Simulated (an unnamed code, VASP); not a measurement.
# Al2O3 in VASP and in the unnamed code

```
CELL_PARAMETERS angstrom
1.50084 0.86651 5.76671
-1.50084 0.86651 5.76671
0.00000 -1.73302 5.76671
ATOMIC_POSITIONS crystal
Al 0.81862 0.81862 0.81862
Al 0.30674 0.30674 0.30674
O 0.97183 0.97183 0.97183
O 0.41788 0.41788 0.41788
O 0.19349 0.19349 0.19349
```

Alike in both runs: task single point; functional revPBE; k mesh 3 × 3 × 3; occupations gaussian, width 0.1 eV; no spin polarisation.

|  | VASP | unnamed code |
| --- | --- | --- |
| version | VASP 6.6.1 | unnamed code |
| potentials or method | VASP PAW PBE potentials, release 64 (Al, O), cutoff 600 eV | scalar-relativistic, plane waves, PAW |
| valence electrons in the cell | 24 | 24 |

|  | VASP | unnamed code | unnamed code less VASP |
| --- | --- | --- | --- |
| gap on the k mesh at the Fermi level (eV) | 4.14 | 4.14 | -0.007 |
| least direct gap on the mesh (eV) | 4.14 | 4.14 | -0.007 |
| pressure (GPa) | 12.5 | 13.2 | +0.70 |
| traceless stress, the component that is largest in VASP (GPa) | -9.28 | -9.37 | -0.088 |
| rms of the force components (eV/Å) | 1.346 | 1.349 | +0.0033 |

VASP's potentials were made for PBE, not for revPBE. Atom by atom the forces differ by 0.005 eV/Å (rms over components).

The k mesh is coarse, so the values compare programs but aren't converged.

How long it took:

|  | VASP | unnamed code |
| --- | --- | --- |
| wall time | not given | 2.6 s |
| run on | 1 core | 1 thread |
| processor | Intel Xeon Platinum 8375C (Ice Lake) | not recorded |
| launch command | `mpirun -np 1 vasp_std > vasp.out` | `dft run input.yaml --threads 1 --pin off --max-ram 1331MiB --backend cpu --events-out ev --progress --plain --runs-dir out` |

Each run was timed once on a shared host, so it is rough. A run may also have computed things that aren't shown. The unnamed code was a development build. These times show the scale of the cost.
